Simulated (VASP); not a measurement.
# TiN (Fm-3m) in VASP: single point with LDA

Aim: the single point of TiN with LDA.

Everything below comes from runs of VASP 6.6.1. Logs are shortened: lines on timing, memory, paths and dates and some standing lists are left out, and cuts for length are marked.

## 1. The cell of the first run

It takes space group Fm-3m (No. 225, cubic). The conventional cell has a = 4.173 Å, b = 4.173 Å, c = 4.173 Å, α = 90.00°, β = 90.00°, γ = 90.00°. Within 2.8 Å of Ti (site symmetry m-3m) lie 6 N at 2.09 Å. N (site symmetry m-3m) has 6 Ti at 2.09 Å within 2.8 Å.

## 2. Single point, LDA

The input, INCAR:

```
SYSTEM = TiN
PREC = Accurate
ENCUT = 600
EDIFF = 1E-6
ISMEAR = 0
SIGMA = 0.1
LREAL = .FALSE.
LASPH = .TRUE.
NELM = 120
ALGO = Normal
ISIF = 2
LWAVE = .FALSE.
LCHARG = .FALSE.
GGA = CA
NBANDS = 16
GGA_COMPAT = .FALSE.
```

The input, KPOINTS:

```
Automatic mesh
0
G
  8 8 8
  0 0 0
```

The input, POSCAR:

```
TiN
1.0
    0.0000000000      2.0863455166      2.0863455166
    2.0863455166      0.0000000000      2.0863455166
    2.0863455166      2.0863455166      0.0000000000
Ti N
1 1
Direct
    0.0000000000      0.0000000000      0.0000000000
    0.5000000000      0.5000000000      0.5000000000
```

Potentials or basis: VASP PAW LDA potentials, release 64 (Ti_sv, N).

The run is started by

```bash
cat potpaw_LDA.64/Ti_sv/POTCAR potpaw_LDA.64/N/POTCAR > POTCAR
mpirun -np 1 vasp_std > vasp.out
```

OUTCAR:

```text
SYSTEM = TiN
   PREC = Accurate
   ENCUT = 600
   EDIFF = 1E-6
   ISMEAR = 0
   LREAL = .FALSE.
   LASPH = .TRUE.
   NELM = 120
   ISIF = 2
   GGA = CA

 ion  position               nearest neighbor table
   1  0.000  0.000  0.000-   2 2.09   2 2.09   2 2.09   2 2.09   2 2.09   2 2.09
   2  0.500  0.500  0.500-   1 2.09   1 2.09   1 2.09   1 2.09   1 2.09   1 2.09

  LATTYP: Found a face centered cubic cell.
 ALAT       =     4.1726910332

  Lattice vectors:

 A1 = (   0.0000000000,   2.0863455166,   2.0863455166)
 A2 = (   2.0863455166,   0.0000000000,   2.0863455166)
 A3 = (   2.0863455166,   2.0863455166,   0.0000000000)

Analysis of symmetry for initial positions (statically):
=====================================================================
 Subroutine PRICEL returns:
 Original cell was already a primitive cell.

 Routine SETGRP: Setting up the symmetry group for a
 face centered cubic supercell.

 Subroutine GETGRP returns: Found 48 space group operations
 (whereof 48 operations were pure point group operations)
 out of a pool of 48 trial point group operations.

The static configuration has the point symmetry O_h .

Analysis of symmetry for dynamics (positions and initial velocities):
=====================================================================
 Subroutine PRICEL returns:
 Original cell was already a primitive cell.

 Routine SETGRP: Setting up the symmetry group for a
 face centered cubic supercell.

 Subroutine GETGRP returns: Found 48 space group operations
 (whereof 48 operations were pure point group operations)
 out of a pool of 48 trial point group operations.

The dynamic configuration has the point symmetry O_h .

 Subroutine INISYM returns: Found 48 space group operations
 (whereof 48 operations are pure point group operations),
 and found     1 'primitive' translations

----------------------------------------------------------------------------------------

                                     Primitive cell

  volume of cell :      18.1630

  direct lattice vectors                    reciprocal lattice vectors
     0.000000000  2.086345517  2.086345517    -0.239653497  0.239653497  0.239653497
     2.086345517  0.000000000  2.086345517     0.239653497 -0.239653497  0.239653497
     2.086345517  2.086345517  0.000000000     0.239653497  0.239653497 -0.239653497

  length of vectors
     2.950538125  2.950538125  2.950538125     0.415092034  0.415092034  0.415092034

  position of ions in fractional coordinates (direct lattice)
     0.000000000  0.000000000  0.000000000
[... 72 lines left out ...]
   ISPIN  =      1    spin polarized calculation?
   LNONCOLLINEAR =      F non collinear calculations
   LSORBIT =      F    spin-orbit coupling
   LASPH  =      T    aspherical Exc in radial PAW
   ENCUT  =  600.0 eV  44.10 Ry    6.64 a.u.   5.89  5.89  5.89*2*pi/ulx,y,z
   NELM   =    120;   NELMIN=  2; NELMDL= -5     # of ELM steps
   EDIFF  = 0.1E-05   stopping-criterion for ELM
   LREAL  =      F    real-space projection
[... 7 lines left out ...]
   TEBEG  =    0.0;   TEEND  =   0.0 temperature during run
   PSTRESS=    0.0 pullay stress
   NELECT =      17.0000    total number of electrons
   NUPDOWN=      -1.0000    fix difference up-down
   EMIN   =  10.00;   EMAX   =-10.00  energy-range for DOS
   EFERMI =   0.00;   METHOD = LEGACY
   ISMEAR =     0;   SIGMA  =   0.10  broadening in eV -4-tet -1-fermi 0-gaus
   EFERMI_NEDOS =   21; number of points for ismear=-14 and -15
   IALGO  =     38    algorithm
   IMIX   =      4    mixing-type and parameters
     AMIX     =   0.40;   BMIX     =  1.00
     AMIX_MAG =   1.60;   BMIX_MAG =  1.00
  volume/ion in A,a.u.               =       9.08        61.29
  Fermi-wavevector in a.u.,A,eV,Ry     =   1.601382  3.026173 34.891105  2.564424
  Thomas-Fermi vector in A             =   2.698369
   LORBIT       =      0    0 simple, 1 ext, 2 COOP (PROOUT), +10 PAW based schemes
   GGA     = CA    functional components
   LHFCALC =     F    Hartree Fock is set to
   AEXX    =    0.0000 exact exchange contribution
   IVDW    =     0    specifies the selected vdW correction
   LEPSILON=     F    determine dielectric tensor
   LRPA    =     F    only Hartree local field effects (RPA)
 non-spin polarized calculation
 Gauss-broadening in eV      SIGMA  =   0.10
  energy-cutoff  :      600.00
  volume of cell :       18.16
 maximum number of plane-waves:       620
   NGX = 11   NGY = 11   NGZ = 11

 number of electron      16.9999996 magnetization

 Free energy of the ion-electron system (eV)
  ---------------------------------------------------
  ext. energy  EPLUGINS =         0.00000000
  ---------------------------------------------------
  free energy    TOTEN  =       -21.66199587 eV

  energy without entropy =      -21.65357148  energy(sigma->0) =      -21.65778367

 E-fermi :  11.8740     XC(G=0): -13.6429

 val. band max:       11.8670291625   @ k =   0.3750   0.1250   0.0000
 cond. band min:      11.8987361793   @ k =  -0.3750   0.3750   0.1250
 fundamental gap:      0.0317070167
 Fermi energy:        11.8740084577

 k-point     1 :       0.0000    0.0000    0.0000
  band No.  band energies     occupation
      1     -45.2069      2.00000
      2     -21.5236      2.00000
      3     -21.5236      2.00000
      4     -21.5236      2.00000
      5      -5.2762      2.00000
      6       9.7909      2.00000
[... 433 lines left out ...]
      3     -21.7895      2.00000
      4     -21.6577      2.00000
      5      -2.9215      2.00000
      6       4.5046      2.00000
[... 8 lines left out ...]
     15      25.1669      0.00000
     16      26.1886      0.00000

 [... further k-points ...]

------------------------ aborting loop because EDIFF is reached ----------------------------------------

  FORCE on cell =-STRESS in cart. coord.  units (eV):
  Direction    XX          YY          ZZ          XY          YZ          ZX
  --------------------------------------------------------------------------------------
  -------------------------------------------------------------------------------------
  Total        0.1092127      0.1092127      0.1092127      0.0000000      0.0000000      0.0000000
  in kB        9.6337451      9.6337451      9.6337451      0.0000000      0.0000000      0.0000000
  external PRESSURE =       9.6337451 kB  Pullay stress =       0.0000000 kB

 VOLUME and BASIS-vectors are now :
 -----------------------------------------------------------------------------
  energy-cutoff  :      600.00
  volume of cell :       18.16
      direct lattice vectors                 reciprocal lattice vectors
     0.000000000  2.086345517  2.086345517    -0.239653497  0.239653497  0.239653497
     2.086345517  0.000000000  2.086345517     0.239653497 -0.239653497  0.239653497
     2.086345517  2.086345517  0.000000000     0.239653497  0.239653497 -0.239653497

 POSITION                                       TOTAL-FORCE (eV/Angst)
 -----------------------------------------------------------------------------------
      0.00000      0.00000      0.00000        -0.000000     -0.000000      0.000000
      2.08635      2.08635      2.08635         0.000000      0.000000     -0.000000
 -----------------------------------------------------------------------------------
    total drift:                                0.000000     -0.000000     -0.000000

  FREE ENERGIE OF THE ION-ELECTRON SYSTEM (eV)
  ---------------------------------------------------
  free  energy   TOTEN  =       -21.6619958664 eV

  energy  without entropy=      -21.6535714823  energy(sigma->0) =      -21.65778367
```

It took 11 s on 1 thread of Intel Xeon 8481C, shared host; peak memory 0.13 GiB.

Results:

| Item | Value |
| --- | --- |
| Free energy | -21.6620 eV |
| Pressure | 1.0 GPa |
| Band gap on the k mesh | zero (an odd number of electrons rules out a gap without spin polarisation) |

Caveat: an odd number of electrons without spin polarisation forces a metal; a magnetic or distorted state may lie lower.

The gap in the log of VASP goes by the Fermi energy; the results here count the filled bands.